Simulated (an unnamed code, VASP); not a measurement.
**Two plane-wave programs on MgO**

INCAR

```
SYSTEM = MgO
PREC = Accurate
ENCUT = 840
EDIFF = 1E-6
ISMEAR = 0
SIGMA = 0.1
LREAL = .False.
LASPH = .True.
NELM = 120
ALGO = Normal
ISIF = 2
LWAVE = .False.
LCHARG = .False.
GGA = PE
IVDW = 12
NBANDS = 15
GGA_COMPAT = .False.
```

Contents of KPOINTS:

```
regular mesh
0
Gamma
  8 8 8
  0 0 0
```

The input POSCAR:

```
MgO
1.0
    0.0000000000      2.1100000000      2.1100000000
    2.1100000000      0.0000000000      2.1100000000
    2.1100000000      2.1100000000      0.0000000000
Mg O
1 1
Direct
    0.0000000000      0.0000000000      0.0000000000
    0.5000000000      0.5000000000      0.5000000000
```

Input for the unnamed code:

```yaml
crystal:
  lattice:
    - [0.0, 2.11, 2.11]
    - [2.11, 0.0, 2.11]
    - [2.11, 2.11, 0.0]
  atoms:
    - { symbol: Mg, position: [0.0, 0.0, 0.0] }
    - { symbol: O, position: [0.5, 0.5, 0.5] }
basis:
  ecutwfc: 420
kpoints:
  mp_grid: { grid: [8, 8, 8] }
hamiltonian:
  xc: pbe
  dispersion: d3bj
  pseudopotentials: { kind: paw, paw: { folder: soft_1 } }
scf:
  occupations: { method: gaussian, width: 0.1 }
output:
  forces: true
  stress: true
  eigenvalues: true
```

Alike in both runs: task single point; functional PBE; dispersion D3(BJ); k mesh 8 × 8 × 8; occupations gaussian, width 0.1 eV; no spin polarisation.

|  | VASP | unnamed code |
| --- | --- | --- |
| version | VASP 6.6.1 | unnamed code |
| potentials or method | VASP PAW PBE potentials, release 64 (Mg_sv, O) | scalar-relativistic, plane waves, PAW |
| plane-wave cutoff (eV) | 840 | 420 |
| valence electrons in the cell | 16 | 16 |

|  | VASP | unnamed code | unnamed code less VASP |
| --- | --- | --- | --- |
| gap on the k mesh at the Fermi level (eV) | 4.69 | 4.69 | +0.006 |
| least direct gap on the mesh (eV) | 4.69 | 4.69 | +0.006 |
| pressure (GPa) | -1.3 | -1.3 | -0.02 |

Time and hardware:

- unnamed code: 0.89 s of wall time on 4 threads of an Intel Xeon 6975P-C (Granite Rapids), started by `dft run input.yaml --threads 4 --pin off --max-ram 11264MiB --backend cpu --events-out ev --progress --plain --runs-dir out`.

Each run was timed once on a shared host, so it is rough. A run may also have computed things that aren't shown. The unnamed code was a development build.
